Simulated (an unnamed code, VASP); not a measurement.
Two plane-wave programs on In2SbSe3

```
CELL_PARAMETERS angstrom
6.48688 0.00000 0.00000
-3.24344 5.61781 0.00000
0.00000 0.00000 4.39258
ATOMIC_POSITIONS crystal
In 0.33333 0.66667 0.00000
In 0.66667 0.33333 0.00000
Sb 0.00000 0.00000 0.00000
Se 0.50000 0.00000 0.50000
Se 0.00000 0.50000 0.50000
Se 0.50000 0.50000 0.50000
```

Change from the starting cell: species swapped into the LaGe2Ir3 type (P6/mmm, No. 191).

Alike in both runs: task single point; functional PBE; k mesh 3 × 3 × 4; occupations gaussian, width 0.1 eV; no spin polarisation.

|  | VASP | unnamed code |
| --- | --- | --- |
| version | VASP 6.6.1 | unnamed code |
| potentials or method | VASP PAW PBE potentials, release 64 (In_d, Sb, Se) | scalar-relativistic, plane waves, PAW |
| plane-wave cutoff (eV) | 520 | 420 |
| valence electrons in the cell | 49 | 89 |

|  | VASP | unnamed code | unnamed code less VASP |
| --- | --- | --- | --- |
| gap on the k mesh at the Fermi level (eV) | none | none | - |
| pressure (GPa) | 0.7 | 0.7 | +0.02 |
| traceless stress, the component that is largest in VASP (GPa) | -1.24 | -1.27 | -0.020 |

A gap of «none» marks a metal or a gap that the smearing closes. VASP's potentials hold 49 valence electrons a cell and the unnamed code's 89, so a difference there can come from the potentials and not from the codes.

The k mesh is coarse, so the values compare programs but aren't converged. Neither program's run includes spin-orbit coupling.

Time and hardware:

- unnamed code: 1.5 s of wall time on 1 thread of an AMD EPYC 9R45 (Zen 5), started by `dft run input.yaml --threads 1 --pin off --max-ram 2560MiB --backend cpu --events-out ev --progress --plain --runs-dir out`.

Each time is that of a single run on a host shared with other jobs, which can slow it. A run may also have computed things that aren't shown. The unnamed code was a development build.
